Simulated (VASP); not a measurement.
# Te2Mo (P6_3/mmc) in VASP: notebook, part 2 of 2

VASP 6.6.1.

### Step 4. Single point, r2SCAN+D3(BJ)

This run uses another cell than the first one, of 25.45 Å³/atom.

Contents of POSCAR:

```
Te2Mo
1.0
    3.5367522101      0.0000000000      0.0000000000
   -1.7683761051      3.0629172609      0.0000000000
    0.0000000000      0.0000000000     14.0985597537
Te Mo
4 2
Direct
    0.6666666667      0.3333333333      0.3772047960
    0.3333333333      0.6666666667      0.8772047960
    0.6666666667      0.3333333333      0.1227952040
    0.3333333333      0.6666666667      0.6227952040
    0.6666666667      0.3333333333      0.7500000000
    0.3333333333      0.6666666667      0.2500000000
```

Contents of INCAR.step1:

```
PREC = Accurate ; ENCUT = 520
ISMEAR = -1 ; SIGMA = 0.05
LREAL = False ; LASPH = True
NELM = 60 ; NBANDS = 35
GGA = PE ; ALGO = Normal
EDIFF = 1E-4 ; LWAVE = True
LCHARG = False
```

Contents of INCAR.step2:

```
PREC = Accurate ; ENCUT = 520
EDIFF = 1E-7 ; ISMEAR = -1
SIGMA = 0.05 ; LREAL = False
LASPH = True ; NELM = 60
ALGO = Normal ; ISIF = 2
LWAVE = False ; LCHARG = False
METAGGA = R2SCAN ; LMIXTAU = True
IVDW = 12 ; VDW_S6 = 1.0
VDW_S8 = 0.78981345 ; VDW_A1 = 0.49484001
VDW_A2 = 5.73083694 ; NBANDS = 35
ISTART = 1
```

Contents of KPOINTS:

```
Automatic mesh
0
Gamma
  9 9 2
```

Potentials or basis: VASP PAW PBE potentials, release 64 (Te, Mo_sv).

Launch:

```bash
$ cat potpaw_PBE.64/Te/POTCAR potpaw_PBE.64/Mo_sv/POTCAR > POTCAR
$ cp INCAR.step1 INCAR
$ mpirun -np 1 vasp_std > vasp.out
$ cp INCAR.step2 INCAR
$ mpirun -np 1 vasp_std > vasp.out
```

OUTCAR:

```text
PREC = Accurate
   ENCUT = 520
   EDIFF = 1E-7
   ISMEAR = -1
   LREAL = False
   LASPH = True
   NELM = 60
   ISIF = 2
   METAGGA = R2SCAN
   IVDW = 12
   ISTART = 1
 IVDW          = 12

 ion  position               nearest neighbor table
   1  0.667  0.333  0.377-   6 2.72   6 2.72   6 2.72   3 3.59
   2  0.333  0.667  0.877-   5 2.72   5 2.72   5 2.72   4 3.59
   3  0.667  0.333  0.123-   6 2.72   6 2.72   6 2.72   1 3.59
   4  0.333  0.667  0.623-   5 2.72   5 2.72   5 2.72   2 3.59
   5  0.667  0.333  0.750-   2 2.72   4 2.72   2 2.72   4 2.72   2 2.72   4 2.72
   6  0.333  0.667  0.250-   1 2.72   3 2.72   1 2.72   3 2.72   1 2.72   3 2.72
[... 1122 lines left out ...]
  -------------------------------------------------------------------------------------
  Total       0.09110     0.09110     0.18211    -0.00000     0.00000    -0.00000
  in kB       0.95568     0.95568     1.91040    -0.00000     0.00000    -0.00000
  external pressure =        1.27 kB  Pullay stress =        0.00 kB

 VOLUME and BASIS-vectors are now :
 -----------------------------------------------------------------------------
  energy-cutoff  :      520.00
  volume of cell :      152.73
      direct lattice vectors                 reciprocal lattice vectors
     3.536752210  0.000000000  0.000000000     0.282745282  0.163243065  0.000000000
    -1.768376105  3.062917261  0.000000000     0.000000000  0.326486129  0.000000000
     0.000000000  0.000000000 14.098559754     0.000000000  0.000000000  0.070929231

 POSITION                                       TOTAL-FORCE (eV/Angst)
 -----------------------------------------------------------------------------------
      1.76838      1.02097      5.31804         0.000000      0.000000      0.027815
     -0.00000      2.04194     12.36732         0.000000      0.000000      0.027815
      1.76838      1.02097      1.73124         0.000000     -0.000000     -0.027815
     -0.00000      2.04194      8.78052         0.000000      0.000000     -0.027815
      1.76838      1.02097     10.57392        -0.000000      0.000000      0.000000
     -0.00000      2.04194      3.52464        -0.000000     -0.000000      0.000000
 -----------------------------------------------------------------------------------
    total drift:                                0.000000     -0.000000      0.000000

  FREE ENERGIE OF THE ION-ELECTRON SYSTEM (eV)
  ---------------------------------------------------
  free  energy   TOTEN  =      -157.1046205225 eV

  energy  without entropy=     -157.1046143767  energy(sigma->0) =     -157.10461745
```

OSZICAR.step1:

```text
N       E                     dE             d eps       ncg     rms          rms(c)
DAV:   1     0.395647673145E+03    0.39565E+03   -0.27079E+04  1912   0.133E+03
DAV:   2    -0.160852456698E+02   -0.41173E+03   -0.39872E+03  2063   0.317E+02
DAV:   3    -0.367974054239E+02   -0.20712E+02   -0.20321E+02  2063   0.622E+01
DAV:   4    -0.372692980522E+02   -0.47189E+00   -0.46977E+00  1987   0.934E+00
DAV:   5    -0.372815893051E+02   -0.12291E-01   -0.12286E-01  2146   0.153E+00    0.214E+01
DAV:   6    -0.365248664199E+02    0.75672E+00   -0.59751E+00  1831   0.133E+01    0.885E+00
DAV:   7    -0.364468371242E+02    0.78029E-01   -0.49712E+00  1766   0.108E+01    0.619E+00
DAV:   8    -0.360187443953E+02    0.42809E+00   -0.95673E-01  1769   0.536E+00    0.260E+00
DAV:   9    -0.360232623473E+02   -0.45180E-02   -0.20716E-01  1963   0.206E+00    0.107E+00
DAV:  10    -0.360158847567E+02    0.73776E-02   -0.31949E-02  1807   0.105E+00    0.349E-01
DAV:  11    -0.360162729578E+02   -0.38820E-03   -0.20721E-03  1903   0.219E-01    0.170E-01
DAV:  12    -0.360161771124E+02    0.95845E-04   -0.15214E-04  1169   0.664E-02
   1 F= -.36016177E+02 E0= -.36016168E+02  d E =-.186356E-04
```

It took 4.3 min on 1 thread of Intel Xeon 6975P-C (Granite Rapids), shared host; peak memory 0.37 GiB.

Results:

```yaml
Free_energy: -157.1046 eV
Pressure: 0.1 GPa
Largest_force: 0.028 eV/Å
Band_gap_on_the_k_mesh: 0.92 eV (least direct gap 1.09 eV)
Dispersion_energy_per_atom: -0.247 eV
```

Forces on the atoms (eV/Å):
```
Te   0.000  0.000  0.028
Te   0.000  0.000  0.028
Te   0.000  0.000 -0.028
Te   0.000  0.000 -0.028
Mo   0.000  0.000  0.000
Mo   0.000  0.000  0.000
```

Stress tensor (GPa, compression positive):
```
0.10 0.00 0.00
0.00 0.10 0.00
0.00 0.00 0.19
```

Caveat: the PAW data sets were made with another functional, which shifts forces and pressure a little; spin-orbit coupling is left out, which moves the levels of the heavy elements.

### Step 5. Summary

```tsv
level	cell	gap on the mesh (eV)	pressure (GPa)	largest force (eV/Å)
PBEsol	a = 3.564, b = 3.564, c = 14.157 Å, angles 90.0, 90.0, 120.0°, 6 atoms, atomic positions A	0.77	-4.6	0.57
PBEsol	a = 3.587, b = 3.587, c = 14.248 Å, angles 90.0, 90.0, 120.0°, 6 atoms, atomic positions A	0.78	-6.1	0.80
r2SCAN+D3(BJ)	a = 3.537, b = 3.537, c = 14.099 Å, angles 90.0, 90.0, 120.0°, 6 atoms, atomic positions B	0.92	0.1	0.03
```

Alike in all rows: task single point; potentials or basis VASP PAW PBE potentials, release 64 (Te, Mo_sv); no spin polarisation; k mesh 9 × 9 × 2; cutoff (eV) 520; smearing fermi-dirac 0.05 eV.

Caveats: the PAW data sets were made with another functional, which shifts forces and pressure a little; spin-orbit coupling is left out, which moves the levels of the heavy elements; the cell stands under tension (at least some runs); this functional lacks dispersion, which binds layers or chains, so the pressure and a relaxed spacing across them are unreliable (at least some runs).

Absolute energies hang on the potentials; compare differences alone.

### Step 6. Comparison with measurements

Step 4. A measured gap of Te2Mo is 0.88 eV (indirect; 300 K; quoted in “Broadband infrared study of pressure-tunable Fano resonance and metallization transition in 2H-MoTe2”, 2022, pmc:9569381); the calculated 0.92 eV misses it by +0.04 eV. Spin-orbit coupling on Mo, Te is left out. The value is that of r2SCAN+D3(BJ) on a finite k mesh, which can miss the band edges, without temperature or zero-point motion.
